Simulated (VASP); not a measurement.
# Hf16HO32 (a cell with a defect) in VASP: a series of runs, part 2 of 2

VASP 6.6.1. The steps go on from the part before.

**3. Single point, PBEsol (with an interstitial atom, then relaxed in part)**

Contents of INCAR:

```
SYSTEM = Hf16HO32
PREC = Accurate
ENCUT = 520
EDIFF = 1E-7
ISMEAR = 0
SIGMA = 0.01
LREAL = Auto
LASPH = .TRUE.
NELM = 100
ALGO = Normal
ISIF = 2
LWAVE = .FALSE.
LCHARG = .TRUE.
GGA = PS
LELF = .TRUE.
LVHAR = .TRUE.
NBANDS = 206
NELECT = 352.0
```

Contents of KPOINTS:

```
Automatic mesh
0
Gamma
  2 2 2
  0.5 0.5 0.5
```

Contents of POSCAR:

```
Hf16HO32
1.0
    4.8301248088      4.8301248088     -6.4194329124
   -4.8301248088      4.8301248088      6.4194329124
    4.8301248088     -4.8301248088      6.4194329124
Hf O H
16 32 1
Direct
    0.5043059766      0.5035713077     -0.0032286486
    0.4942254270      0.7498082859      0.2448103270
    0.4976465756     -0.0021695763      0.4981207801
    0.4960176384      0.2476294506      0.7474705737
   -0.0043059766     -0.0075346253     -0.0007346690
    0.0057745730      0.2505848999      0.2555828589
    0.0023534244      0.5004742046      0.5001838482
    0.0039823616      0.7514529353      0.7516118122
    0.5067999563      0.3782286486      0.3825346253
    0.5001588768      0.6275294263      0.6235470647
    0.4997096436      0.8768792199      0.8745257954
    0.5049979590      0.1301896730      0.1244151001
    0.0002903564      0.8748161518      0.3771695763
   -0.0049979590      0.1194171411      0.6251917141
   -0.0067999563      0.3757346690      0.8714286923
   -0.0001588768      0.6233881878      0.1273705494
    0.4674211221      0.5084418891      0.2050093139
    0.4976494297      0.7762495201      0.4689095406
    0.4988466820      0.0277434397      0.7209299543
    0.5056649522      0.2811234711      0.9725916359
    0.9990991838      0.0256662037      0.2219436616
    1.0044622339      0.2782689588      0.4771833970
    1.0053986633      0.5281074391      0.7243236213
    1.0021517859      0.7777339919      0.9748787244
    0.3034325752      0.1699906861      0.1374118083
    0.3085318352      0.4024083641      0.4080733163
    0.3068134855      0.6540700457      0.6529167277
    0.3073399795      0.9060904594      0.9037398891
    0.8037838178      0.6506763787      0.1560750420
    0.8010855618      0.8978166030      0.4022788369
    0.8037225421      0.1530563384      0.6521555222
    0.8028552675      0.4001212756      0.9022730615
    0.6962774579      0.3484329801      0.3493337963
    0.6971447325      0.5994177940      0.5972660081
    0.6962161822      0.8522912242      0.8468925609
    0.6989144382      0.1011932752      0.0967310412
    0.1931865145      0.8461032422      0.3472565603
    0.1926600205      0.0963999096      0.5987504799
    0.1965674248      0.3339792331      0.8665581109
    0.1914681648      0.5995414811      0.0938765289
    0.4946013367      0.2189249580      0.5227087758
    0.4978482141      0.4727269385      0.7755822060
    0.5009008162      0.7228444778      0.0265670199
    0.4955377661      0.9727211631      0.2738067248
    1.0011533180      0.7220832723      0.5288967578
    0.9943350478      0.9669266837      0.7754585189
    1.0325788779      0.2375881917      0.0410207669
    1.0023505703      0.4712601109      0.2786000904
    0.2500000000      0.3125000000      0.0625000000
```

Potentials or basis: VASP PAW PBE potentials, release 64 (Hf_pv, O, H).

Started as:

```bash
$ cat potpaw_PBE.64/Hf_pv/POTCAR potpaw_PBE.64/O/POTCAR potpaw_PBE.64/H/POTCAR > POTCAR
$ mpirun -np 1 vasp_std > vasp.out
```

OUTCAR:

```text
SYSTEM = Hf16HO32
   PREC = Accurate
   ENCUT = 520
   EDIFF = 1E-7
   ISMEAR = 0
   LREAL = Auto
   LASPH = .TRUE.
   NELM = 100
   ISIF = 2
   GGA = PS
   NELECT = 352.0

 ion  position               nearest neighbor table
   1  0.504  0.504  0.997-  42 2.04  29 2.05  43 2.07  20 2.09  39 2.12  17 2.14   4 3.19   2 3.24
                            16 3.73  10 3.74  11 3.76  13 3.77  12 3.77  14 3.82  15 3.86   9 3.86
   2  0.494  0.750  0.245-  40 2.07  43 2.08  18 2.08  44 2.08  30 2.10  17 2.14   3 3.20   1 3.24
                            16 3.74  11 3.75  15 3.77  12 3.78  14 3.78  10 3.78  13 3.81   9 3.82
   3  0.498  0.998  0.498-  18 2.08  37 2.08  19 2.08  41 2.09  31 2.09  44 2.09   2 3.20   4 3.21
                            10 3.74  16 3.75  14 3.75  15 3.76   9 3.77  11 3.77  13 3.77  12 3.81
   4  0.496  0.248  0.747-  20 2.07  38 2.07  19 2.07  32 2.10  41 2.10  42 2.10   1 3.19   3 3.21
                             9 3.73  13 3.74  12 3.74  15 3.74  11 3.75  14 3.78  10 3.80  16 3.80
   5  0.996  0.992  0.999-  24 2.04  35 2.05  21 2.07  46 2.09  25 2.12  47 2.14   8 3.19   6 3.24
                            10 3.73  16 3.74  13 3.76  11 3.77  14 3.77  12 3.82   9 3.86  15 3.86
   6  0.006  0.251  0.256-  26 2.07  21 2.08  48 2.08  22 2.08  36 2.10  47 2.14   7 3.20   5 3.24
                            10 3.74  13 3.75   9 3.77  12 3.78  14 3.78  16 3.78  11 3.81  15 3.82
   7  0.002  0.500  0.500-  48 2.08  27 2.08  45 2.08  23 2.09  33 2.09  22 2.09   6 3.20   8 3.21
                            16 3.74  10 3.75  12 3.75   9 3.76  15 3.77  13 3.77  11 3.77  14 3.81
   8  0.004  0.751  0.752-  46 2.07  28 2.07  45 2.07  34 2.10  23 2.10  24 2.10   5 3.19   7 3.21
                            15 3.73  11 3.74  14 3.74   9 3.74  13 3.75  12 3.78  16 3.80  10 3.80
   9  0.507  0.378  0.383-  34 2.04  41 2.05  33 2.07  26 2.09  17 2.12  25 2.14  10 3.19  12 3.24
[... 45 lines left out ...]
  47  0.033  0.238  0.041-  15 2.12   5 2.14   6 2.14
  48  0.002  0.471  0.279-  16 2.07   7 2.08   6 2.08
  49  0.250  0.312  0.062-

  LATTYP: Found a body centered tetragonal cell.
 ALAT       =     9.6602496176
 C/A-ratio  =     1.3290407943

  Lattice vectors:

 A1 = (   4.8301248088,  -4.8301248088,  -6.4194329124)
 A2 = (  -4.8301248088,   4.8301248088,  -6.4194329124)
 A3 = (   4.8301248088,   4.8301248088,   6.4194329124)

Analysis of symmetry for initial positions (statically):
=====================================================================
 Subroutine PRICEL returns:
[... 233 lines left out ...]
 NGX is ok and might be reduce to    70
   NGX = 35   NGY = 35   NGZ = 35

 number of electron     352.0000006 magnetization

 Free energy of the ion-electron system (eV)
  ---------------------------------------------------
  ext. energy  EPLUGINS =         0.00000000
  ---------------------------------------------------
  free energy    TOTEN  =      -512.53016196 eV

  energy without entropy =     -512.53016196  energy(sigma->0) =     -512.53016196

 E-fermi :   2.1463     XC(G=0): -11.2124

 val. band max:        2.0790734304   @ k =  -0.2500   0.2500   0.2500
 cond. band min:       6.3447525889   @ k =   0.2500  -0.2500   0.2500
 fundamental gap:      4.2656791585
 Fermi energy:         2.1462695648

 k-point     1 :       0.2500    0.2500    0.2500
  band No.  band energies     occupation
      1     -27.2969      2.00000
      2     -27.2962      2.00000
      3     -27.2952      2.00000
      4     -27.2946      2.00000
      5     -27.2659      2.00000
      6     -27.2649      2.00000
[... 562 lines left out ...]
    187       7.1728      0.00000
    188       7.2996      0.00000
 [bands above 188 left out]

------------------------ aborting loop because EDIFF is reached ----------------------------------------

  FORCE on cell =-STRESS in cart. coord.  units (eV):
  Direction    XX          YY          ZZ          XY          YZ          ZX
  --------------------------------------------------------------------------------------
  -------------------------------------------------------------------------------------
  Total      -18.0665363    -18.0665363    -17.8199319     -0.0000001      0.0000000      0.0000000
  in kB      -48.3183525    -48.3183525    -47.6588173     -0.0000004      0.0000000      0.0000000
  external PRESSURE =     -48.0985074 kB  Pullay stress =       0.0000000 kB

 VOLUME and BASIS-vectors are now :
 -----------------------------------------------------------------------------
  energy-cutoff  :      520.00
  volume of cell :      599.06
      direct lattice vectors                 reciprocal lattice vectors
     4.830124809  4.830124809 -6.419432912     0.103516994  0.103516994  0.000000000
    -4.830124809  4.830124809  6.419432912     0.000000000  0.103516994  0.077888500
     4.830124809 -4.830124809  6.419432912     0.103516994  0.000000000  0.077888500

 POSITION                                       TOTAL-FORCE (eV/Angst)
 -----------------------------------------------------------------------------------
      4.81808      0.05364      6.39399         0.008981     -0.031292     -0.003469
     -0.05203      4.82637      3.21224        -0.012635     -0.009032      0.009901
     -0.00996      4.81736      6.40855        -0.005177     -0.005133      0.003790
      4.81012     -0.01847      3.20383         0.005494     -0.003048      0.009213
      4.84217      4.77648      6.39399        -0.008981      0.031292     -0.003469
      0.05203      0.00375      3.21224         0.012635      0.009032      0.009901
[... 41 lines left out ...]
     -0.91922      0.94193      4.79859         0.034966     -0.038239      0.008164
     -0.00000      2.41506      0.80243        -0.000000      0.000000     -0.000000
 -----------------------------------------------------------------------------------
    total drift:                                0.000000      0.000001      0.000014

  FREE ENERGIE OF THE ION-ELECTRON SYSTEM (eV)
  ---------------------------------------------------
  free  energy   TOTEN  =      -512.5301619592 eV

  energy  without entropy=     -512.5301619592  energy(sigma->0) =     -512.53016196
```

Wall time 16 min (1 thread of Oxide Virtual Turin-like, shared host); peak memory 0.8 GiB.

What came out:

```
Free energy   : -512.5302 eV
Largest force : 0.065 eV/Å
```

Forces on the atoms (eV/Å):
```
Hf   0.009 -0.031 -0.003
Hf  -0.013 -0.009  0.010
Hf  -0.005 -0.005  0.004
Hf   0.005 -0.003  0.009
Hf  -0.009  0.031 -0.003
Hf   0.013  0.009  0.010
Hf   0.005  0.005  0.004
Hf  -0.005  0.003  0.009
Hf  -0.031 -0.009  0.003
Hf  -0.003 -0.005 -0.009
Hf  -0.005  0.005 -0.004
Hf  -0.009  0.013 -0.010
Hf   0.005 -0.005 -0.004
Hf   0.009 -0.013 -0.010
Hf   0.031  0.009  0.003
Hf   0.003  0.005 -0.009
O    0.009  0.064  0.003
O   -0.035  0.038  0.008
O   -0.032  0.030  0.000
O   -0.038  0.025 -0.006
O   -0.027  0.033  0.003
O   -0.037  0.030  0.006
O   -0.045  0.025  0.000
O   -0.039  0.029  0.005
O    0.064 -0.009 -0.003
O    0.025  0.038  0.006
O    0.030  0.032  0.000
O    0.038  0.035 -0.008
O    0.025  0.045  0.000
O    0.030  0.037 -0.006
O    0.033  0.027 -0.003
O    0.029  0.039 -0.005
O   -0.033 -0.027 -0.003
O   -0.029 -0.039 -0.005
O   -0.025 -0.045  0.000
O   -0.030 -0.037 -0.006
O   -0.030 -0.032  0.000
O   -0.038 -0.035 -0.008
O   -0.064  0.009 -0.003
O   -0.025 -0.038  0.006
O    0.045 -0.025  0.000
O    0.039 -0.029  0.005
O    0.027 -0.033  0.003
O    0.037 -0.030  0.006
O    0.032 -0.030  0.000
O    0.038 -0.025 -0.006
O   -0.009 -0.064  0.003
O    0.035 -0.038  0.008
H    0.000  0.000  0.000
```

Caveat: the cell carries a net charge on a neutralising background, which shifts energy and pressure; the cell differs from its parent crystal (with an interstitial atom, then relaxed in part); the cell is charged against a uniform background, so pressure and absolute levels hang on convention; the PAW data sets were made with another functional, which shifts forces and pressure a little; spin-orbit coupling is left out, which moves the levels of the heavy elements.
